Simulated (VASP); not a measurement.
A run of VASP 6.6.1:

INCAR

```
  PREC = Accurate
  ENCUT = 700
  EDIFF = 1E-6
  ISMEAR = -1
  SIGMA = 0.05
  LREAL = F
  LASPH = T
  NELM = 200
  ALGO = Normal
  ISIF = 2
  LWAVE = F
  LCHARG = F
  ISPIN = 2
  MAGMOM = 0 0 0 0
  LORBIT = 11
  NUPDOWN = 0.0
  LMAXMIX = 4
  GGA = PS
  NBANDS = 35
  GGA_COMPAT = F
```

Contents of KPOINTS:

```
Automatic mesh
0
Gamma
  8 8 5
```

Contents of POSCAR:

```
CoO
1.0
    3.1976457435      0.0000000000      0.0000000000
   -1.5988228718      2.7692424462      0.0000000000
    0.0000000000      0.0000000000      5.2287097100
Co O
2 2
Direct
    0.3333333333      0.6666666667      0.5033624100
    0.0000000000      0.0000000000      0.0034741400
    0.3333333333      0.6666666667      0.8715556000
    0.0000000000      0.0000000000      0.3716088500
```

Potentials or basis: VASP PAW PBE potentials, release 64 (Co_sv, O).

Launch:

```console
$ cat potpaw_PBE.64/Co_sv/POTCAR potpaw_PBE.64/O/POTCAR > POTCAR
$ mpirun -np 1 vasp_std > vasp.out
```

Hardware: 1 thread of Intel(R) Xeon(R) Platinum 8259CL CPU @ 2.50GHz (Skylake/Cascade Lake), on a shared host.

Task: How long does it take, and how much memory?

Result: Wall time 4.5 min on 1 thread of Intel(R) Xeon(R) Platinum 8259CL CPU @ 2.50GHz (Skylake/Cascade Lake), with other jobs on the host, peak memory 0.3 GiB. Counts: scf iterations 18, k points 40.
